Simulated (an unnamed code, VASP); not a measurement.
# HfW: VASP beside the unnamed code

```
Hf W
1.0
     1.63222   -5.78800    0.00000
     1.63222    5.78800    0.00000
     0.00000    0.00000    4.15470
Hf W
2 2
Direct
  0.33347 0.66653 0.75000
  0.66653 0.33347 0.25000
  0.06491 0.93509 0.75000
  0.93509 0.06491 0.25000
```

Alike in both runs: functional PBE; k mesh 6 × 6 × 4; occupations gaussian, width 0.1 eV; no spin polarisation.

The unnamed code relaxed the structure, and its values are those at the end. VASP's run is a single point on that final structure, the one shown.

|  | VASP | unnamed code |
| --- | --- | --- |
| version | VASP 6.6.1 | unnamed code |
| potentials or method | VASP PAW PBE potentials, release 64 (Hf_pv, W_sv) | scalar-relativistic, plane waves, PAW |
| plane-wave cutoff (eV) | 520 | 420 |
| valence electrons in the cell | 48 | 80 |

The unnamed code gave:

| Quantity | Value |
| --- | --- |
| gap on the k mesh at the Fermi level (eV) | none |
| pressure (GPa) | 0.1 |
| rms of the force components (eV/Å) | 0.002 |

**Question.** Estimate VASP's values.

**Answer.** gap on the k mesh at the Fermi level (eV): none; pressure (GPa): -0.1; rms of the force components (eV/Å): 0.026.

A gap of «none» marks a metal or a gap that the smearing closes. With one functional, cell and mesh, what is left measures potentials, basis and numerics. VASP's potentials hold 48 valence electrons a cell and the unnamed code's 80, so a difference there can come from the potentials and not from the codes.

The k mesh is coarse, so the values compare programs but aren't converged. Neither program's run includes spin-orbit coupling.
